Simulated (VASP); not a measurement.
# H (Cmce) in VASP: single point with LDA

Aim: the single point of H with LDA.

All numbers are computed with VASP 6.6.1; they aren't measurements. Logs are shortened: lines on timing, memory, paths and dates and some standing lists are left out, and cuts for length are marked.

### 1 The cell of the first run

Symmetry: Cmce, No. 64, orthorhombic system. Conventional cell: a = 5.247 Å, b = 5.134 Å, c = 4.142 Å, α = 90.00°, β = 90.00°, γ = 90.00°. H (site symmetry m) has 1 H at 0.74 Å within 1.0 Å.

### 2 Single point, LDA

INCAR

```
SYSTEM = H
ALGO = Normal
EDIFF = 1E-6
ENCUT = 500
GGA_COMPAT = .FALSE.
ISIF = 2
ISMEAR = 0
LASPH = .TRUE.
LCHARG = .TRUE.
LELF = .TRUE.
LREAL = .FALSE.
LVHAR = .TRUE.
LWAVE = .FALSE.
NBANDS = 10
NELM = 120
PREC = Accurate
SIGMA = 0.05
```

KPOINTS

```
k-points
0
G
  8 8 8
  0 0 0
```

POSCAR

```
H
1.0
    2.6234813799     -2.5669048168      0.0000000000
    2.6234813799      2.5669048168      0.0000000000
    0.0000000000      0.0000000000      4.1418180000
H
4
Direct
    0.9532956300      0.0467043700      0.0685088900
    0.4532956300      0.5467043700      0.4314911100
    0.5467043700      0.4532956300      0.5685088900
    0.0467043700      0.9532956300      0.9314911100
```

Potentials or basis: VASP PAW LDA potentials, release 64 (H).

Launch:

```console
$ cat potpaw_LDA.64/H/POTCAR > POTCAR
$ mpirun -np 1 vasp_std > vasp.out
```

OUTCAR:

```text
SYSTEM = H
   EDIFF = 1E-6
   ENCUT = 500
   ISIF = 2
   ISMEAR = 0
   LASPH = .TRUE.
   LREAL = .FALSE.
   NELM = 120
   PREC = Accurate

 ion  position               nearest neighbor table
   1  0.953  0.047  0.069-   4 0.74
   2  0.453  0.547  0.431-   3 0.74
   3  0.547  0.453  0.569-   2 0.74
   4  0.047  0.953  0.931-   1 0.74

  LATTYP: Found a base centered orthorhombic cell.
 ALAT       =     5.1338096336
 B/A-ratio  =     1.0220407717
 C/A-ratio  =     0.8067728053

  Lattice vectors:

 A1 = (  -2.6234813799,  -2.5669048168,   0.0000000000)
 A2 = (   2.6234813799,  -2.5669048168,   0.0000000000)
 A3 = (   0.0000000000,   0.0000000000,   4.1418180000)

Analysis of symmetry for initial positions (statically):
=====================================================================
 Subroutine PRICEL returns:
 Original cell was already a primitive cell.

 Routine SETGRP: Setting up the symmetry group for a
 base centered orthorhombic supercell.

 Subroutine GETGRP returns: Found  8 space group operations
 (whereof  4 operations were pure point group operations)
 out of a pool of  8 trial point group operations.

The static configuration has the point symmetry C_2h.
 The point group associated with its full space group is D_2h.

Analysis of symmetry for dynamics (positions and initial velocities):
=====================================================================
 Subroutine PRICEL returns:
 Original cell was already a primitive cell.

 Routine SETGRP: Setting up the symmetry group for a
 base centered orthorhombic supercell.

 Subroutine GETGRP returns: Found  8 space group operations
 (whereof  4 operations were pure point group operations)
 out of a pool of  8 trial point group operations.

The dynamic configuration has the point symmetry C_2h.
 The point group associated with its full space group is D_2h.

 Subroutine INISYM returns: Found  8 space group operations
 (whereof  4 operations are pure point group operations),
 and found     1 'primitive' translations

----------------------------------------------------------------------------------------

                                     Primitive cell

  volume of cell :      55.7839

  direct lattice vectors                    reciprocal lattice vectors
     2.623481380 -2.566904817  0.000000000     0.190586449 -0.194787121  0.000000000
     2.623481380  2.566904817  0.000000000     0.190586449  0.194787121  0.000000000
     0.000000000  0.000000000  4.141818000     0.000000000  0.000000000  0.241439870

  length of vectors
     3.670375306  3.670375306  4.141818000     0.272516453  0.272516453  0.241439870

  position of ions in fractional coordinates (direct lattice)
     0.953295630  0.046704370  0.068508890
     0.453295630  0.546704370  0.431491110
     0.546704370  0.453295630  0.568508890
     0.046704370  0.953295630  0.931491110

  ion indices of the primitive-cell ions
   primitive index   ion index
                 1           1
                 2           2
                 3           3
                 4           4

----------------------------------------------------------------------------------------

 KPOINTS: k-points

Automatic generation of k-mesh.
 Grid dimensions read from file:
 generate k-points for:    8    8    8

 Generating k-lattice:

  Cartesian coordinates                     Fractional coordinates (reciprocal lattice)
     0.023823306 -0.024348390  0.000000000     0.125000000 -0.000000000  0.000000000
     0.023823306  0.024348390  0.000000000    -0.000000000  0.125000000  0.000000000
     0.000000000  0.000000000  0.030179984     0.000000000  0.000000000  0.125000000

  Length of vectors
     0.034064557  0.034064557  0.030179984

  Shift w.r.t. Gamma in fractional coordinates (k-lattice)
     0.000000000  0.000000000  0.000000000

 Subroutine IBZKPT returns following result:
 ===========================================

 Found    105 irreducible k-points:

 Following reciprocal coordinates:
            Coordinates               Weight
  0.000000  0.000000  0.000000      1.000000
  0.125000 -0.000000  0.000000      4.000000
  0.250000 -0.000000  0.000000      4.000000
  0.375000  0.000000  0.000000      4.000000
  0.500000 -0.000000  0.000000      2.000000
  0.125000  0.125000  0.000000      2.000000
[... 16 lines left out ...]
  0.125000 -0.000000  0.125000      8.000000
  0.250000 -0.000000  0.125000      8.000000
 [... further k-points ...]
   k-points           NKPTS =    105   k-points in BZ     NKDIM =    105   number of bands    NBANDS=     10
   number of dos      NEDOS =    301   number of ions     NIONS =      4
   total plane-waves  NPLWV =  23520
   dimension x,y,z NGX =    28 NGY =   28 NGZ =   30
   dimension x,y,z NGXF=    56 NGYF=   56 NGZF=   60
   ions per type =               4
   NGX,Y,Z   is equivalent  to a cutoff of  12.68, 12.68, 12.04 a.u.
   NGXF,Y,Z  is equivalent  to a cutoff of  25.36, 25.36, 24.08 a.u.
 SYSTEM =  H
   PREC   = accura    normal or accurate (medium, high low for compatibility)
   ISTART =      0    job   : 0-new  1-cont  2-samecut
   ICHARG =      2    charge: 1-file 2-atom 10-const
   ISPIN  =      1    spin polarized calculation?
   LNONCOLLINEAR =      F non collinear calculations
   LSORBIT =      F    spin-orbit coupling
   LASPH  =      T    aspherical Exc in radial PAW
   ENCUT  =  500.0 eV  36.75 Ry    6.06 a.u.   6.69  6.69  7.55*2*pi/ulx,y,z
   NELM   =    120;   NELMIN=  2; NELMDL= -5     # of ELM steps
   EDIFF  = 0.1E-05   stopping-criterion for ELM
   LREAL  =      F    real-space projection
   EDIFFG = 0.1E-04   stopping-criterion for IOM
   NSW    =      0    number of steps for IOM
   IBRION =     -1    ionic relax: 0-MD 1-quasi-New 2-CG
   NFREE  =      0    steps in history (QN), initial steepest desc. (CG)
   ISIF   =      2    stress and relaxation
   ISYM   =      2    0-nonsym 1-usesym 2-fastsym
   POTIM  = 0.5000    time-step for ionic-motion
   TEBEG  =    0.0;   TEEND  =   0.0 temperature during run
   PSTRESS=    0.0 pullay stress
   NELECT =       4.0000    total number of electrons
   NUPDOWN=      -1.0000    fix difference up-down
   EMIN   =  10.00;   EMAX   =-10.00  energy-range for DOS
   EFERMI =   0.00;   METHOD = LEGACY
   ISMEAR =     0;   SIGMA  =   0.05  broadening in eV -4-tet -1-fermi 0-gaus
   EFERMI_NEDOS =   21; number of points for ismear=-14 and -15
   IALGO  =     38    algorithm
   IMIX   =      4    mixing-type and parameters
     AMIX     =   0.40;   BMIX     =  1.00
     AMIX_MAG =   1.60;   BMIX_MAG =  1.00
  volume/ion in A,a.u.               =      13.95        94.11
  Fermi-wavevector in a.u.,A,eV,Ry     =   0.680130  1.285259  6.293739  0.462577
  Thomas-Fermi vector in A             =   1.758530
   LORBIT       =      0    0 simple, 1 ext, 2 COOP (PROOUT), +10 PAW based schemes
   GGA     = CA    functional components
   LHFCALC =     F    Hartree Fock is set to
   AEXX    =    0.0000 exact exchange contribution
   IVDW    =     0    specifies the selected vdW correction
   LEPSILON=     F    determine dielectric tensor
   LRPA    =     F    only Hartree local field effects (RPA)
 non-spin polarized calculation
 Gauss-broadening in eV      SIGMA  =   0.05
  energy-cutoff  :      500.00
  volume of cell :       55.78
 maximum number of plane-waves:      1434
   NGX = 13   NGY = 13   NGZ = 15

 number of electron       4.0000001 magnetization

 Free energy of the ion-electron system (eV)
  ---------------------------------------------------
  ext. energy  EPLUGINS =         0.00000000
  ---------------------------------------------------
  free energy    TOTEN  =       -13.49890219 eV

  energy without entropy =      -13.49890219  energy(sigma->0) =      -13.49890219

 E-fermi :  -8.2505     XC(G=0):  -5.4194

 val. band max:       -8.4492039262   @ k =   0.0000   0.0000   0.0000
 cond. band min:       0.2397574827   @ k =   0.5000  -0.0000   0.5000
 fundamental gap:      8.6889614089
 Fermi energy:        -8.2504813080

 k-point     1 :       0.0000    0.0000    0.0000
  band No.  band energies     occupation
      1     -10.3917      2.00000
      2      -8.4492      2.00000
      3       2.4953      0.00000
      4       3.7324      0.00000
      5       4.3132      0.00000
      6       6.2570      0.00000
      7       6.3854      0.00000
      8       7.8435      0.00000
      9      10.2675      0.00000
     10      11.0731      0.00000

 k-point     2 :       0.1250   -0.0000    0.0000
  band No.  band energies     occupation
      1     -10.3036      2.00000
      2      -8.4921      2.00000
      3       2.5788      0.00000
      4       3.5751      0.00000
      5       3.7418      0.00000
      6       5.6593      0.00000
      7       6.8972      0.00000
      8       9.0351      0.00000
      9      10.0759      0.00000
     10      11.0163      0.00000

 k-point     3 :       0.2500   -0.0000    0.0000
  band No.  band energies     occupation
      1     -10.0531      2.00000
      2      -8.6345      2.00000
      3       2.5379      0.00000
      4       2.6895      0.00000
      5       3.5320      0.00000
      6       5.7745      0.00000
      7       7.4367      0.00000
      8       8.5713      0.00000
      9      10.5417      0.00000
     10      12.1871      0.00000

 k-point     4 :       0.3750    0.0000    0.0000
  band No.  band energies     occupation
      1      -9.6841      2.00000
      2      -8.8984      2.00000
      3       2.0089      0.00000
      4       2.1232      0.00000
      5       4.1243      0.00000
      6       5.7993      0.00000
      7       7.7749      0.00000
      8       8.4127      0.00000
      9       9.4402      0.00000
     10      11.0431      0.00000

 k-point     5 :       0.5000   -0.0000    0.0000
  band No.  band energies     occupation
      1      -9.2701      2.00000
      2      -9.2701      2.00000
      3       1.8527      0.00000
      4       1.8527      0.00000
      5       5.0285      0.00000
      6       5.0285      0.00000
      7       8.3268      0.00000
      8       8.3268      0.00000
      9       9.5708      0.00000
     10       9.5708      0.00000

 k-point     6 :       0.1250    0.1250    0.0000
  band No.  band energies     occupation
      1     -10.2277      2.00000
      2      -8.5133      2.00000
      3       2.7855      0.00000
      4       3.2491      0.00000
      5       3.3453      0.00000
      6       5.1378      0.00000
      7       8.4754      0.00000
      8       8.7346      0.00000
      9      10.3704      0.00000
     10      10.5242      0.00000
[... 183 lines left out ...]
 k-point    21 :       0.5000    0.5000    0.0000
  band No.  band energies     occupation
      1      -9.0781      2.00000
      2      -8.8968      2.00000
      3       0.5956      0.00000
      4       1.3398      0.00000
      5       5.4354      0.00000
      6       6.3788      0.00000
      7       6.6221      0.00000
      8       6.9206      0.00000
      9       9.1970      0.00000
     10       9.5001      0.00000

 k-point    22 :       0.0000    0.0000    0.1250
  band No.  band energies     occupation
      1     -10.3207      2.00000
      2      -8.5202      2.00000
      3       2.1755      0.00000
      4       3.3091      0.00000
      5       4.6434      0.00000
      6       6.3891      0.00000
      7       7.0932      0.00000
      8       7.9795      0.00000
      9      10.5368      0.00000
     10      10.5931      0.00000

 k-point    23 :       0.1250   -0.0000    0.1250
  band No.  band energies     occupation
      1     -10.2350      2.00000
      2      -8.5546      2.00000
      3       2.1663      0.00000
      4       3.0591      0.00000
      5       4.3145      0.00000
      6       5.8881      0.00000
      7       7.4304      0.00000
      8       9.2351      0.00000
      9      10.1374      0.00000
     10      10.6555      0.00000

 k-point    24 :       0.2500   -0.0000    0.1250
  band No.  band energies     occupation
      1      -9.9924      2.00000
      2      -8.6740      2.00000
      3       1.9576      0.00000
      4       2.4455      0.00000
      5       4.0354      0.00000
      6       5.9884      0.00000
      7       7.9302      0.00000
      8       8.6837      0.00000
      9      10.3795      0.00000
     10      11.4469      0.00000

 [... further k-points ...]

------------------------ aborting loop because EDIFF is reached ----------------------------------------

  FORCE on cell =-STRESS in cart. coord.  units (eV):
  Direction    XX          YY          ZZ          XY          YZ          ZX
  --------------------------------------------------------------------------------------
  -------------------------------------------------------------------------------------
  Total       -0.2592884      0.2717066      0.5294194      0.0000000     -0.0000000      0.0000000
  in kB       -7.4470598      7.8037269     15.2055335      0.0000000     -0.0000000      0.0000000
  external PRESSURE =       5.1874002 kB  Pullay stress =       0.0000000 kB

 VOLUME and BASIS-vectors are now :
 -----------------------------------------------------------------------------
  energy-cutoff  :      500.00
  volume of cell :       55.78
      direct lattice vectors                 reciprocal lattice vectors
     2.623481380 -2.566904817  0.000000000     0.190586449 -0.194787121  0.000000000
     2.623481380  2.566904817  0.000000000     0.190586449  0.194787121  0.000000000
     0.000000000  0.000000000  4.141818000     0.000000000  0.000000000  0.241439870

 POSITION                                       TOTAL-FORCE (eV/Angst)
 -----------------------------------------------------------------------------------
      2.62348     -2.32713      0.28375         0.000000      0.597718      0.707174
      2.62348      0.23977      1.78716         0.000000      0.597718     -0.707174
      2.62348     -0.23977      2.35466         0.000000     -0.597718      0.707174
      2.62348      2.32713      3.85807         0.000000     -0.597718     -0.707174
 -----------------------------------------------------------------------------------
    total drift:                                0.000000     -0.000000      0.000000

  FREE ENERGIE OF THE ION-ELECTRON SYSTEM (eV)
  ---------------------------------------------------
  free  energy   TOTEN  =       -13.4989021862 eV

  energy  without entropy=      -13.4989021862  energy(sigma->0) =      -13.49890219
```

It took 35 s on 1 thread of Intel Xeon Platinum 8259CL at 2.50GHz (Skylake/Cascade Lake), shared host; peak memory 0.16 GiB.

What came out:

```yaml
Free_energy: -13.4989 eV
Pressure: 0.5 GPa
Largest_force: 0.926 eV/Å
Band_gap_on_the_k_mesh: 8.69 eV (least direct gap 9.35 eV)
```

Forces on the atoms (eV/Å):
```
H    0.000  0.598  0.707
H    0.000  0.598 -0.707
H    0.000 -0.598  0.707
H    0.000 -0.598 -0.707
```

A k mesh can miss the band edges.
